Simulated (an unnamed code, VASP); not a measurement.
**NaF in VASP and in the unnamed code**

```
CELL_PARAMETERS angstrom
3.92609 0.00000 0.00000
-1.96304 3.40009 0.00000
0.00000 0.00000 4.52965
ATOMIC_POSITIONS crystal
Na 0.33333 0.66667 0.93750
Na 0.66667 0.33333 0.43750
F 0.33333 0.66667 0.43750
F 0.66667 0.33333 0.93750
```

Change from the starting cell: epitaxial_xy strain +1.5%.

Alike in both runs: task single point; functional PBE; k mesh 12 × 12 × 6; occupations fermi-dirac, width 0.02 eV; no spin polarisation.

|  | VASP | unnamed code |
| --- | --- | --- |
| version | VASP 6.6.1 | unnamed code |
| potentials or method | VASP PAW PBE potentials, release 64 (Na_pv, F) | plane waves, PAW |
| plane-wave cutoff (eV) | 520 | 420 |
| valence electrons in the cell | 28 | 32 |

VASP gave:

- gap on the k mesh at the Fermi level (eV): 5.60
- pressure (GPa): 1.5
- traceless stress, the component that is largest in VASP (GPa): 1.32

Task: What did the unnamed code give for the same quantities?

Result: gap on the k mesh at the Fermi level (eV): 5.62; pressure (GPa): 1.6; traceless stress, the component that is largest in VASP (GPa): 1.29.

With one functional, cell and mesh, what is left measures potentials, basis and numerics. VASP's potentials hold 28 valence electrons a cell and the unnamed code's 32, so a difference there can come from the potentials and not from the codes.

Time and hardware:

- unnamed code: 4.6 s of wall time on 2 threads of an Arm Neoverse N1, started by `dft run input.yaml --threads 2 --pin off --max-ram 2211MiB --backend cpu --events-out ev --progress --plain --runs-dir out`.

Each run was timed once on a host shared with other jobs, which can slow it. A time includes anything else that the run computed. The unnamed code was a development build.
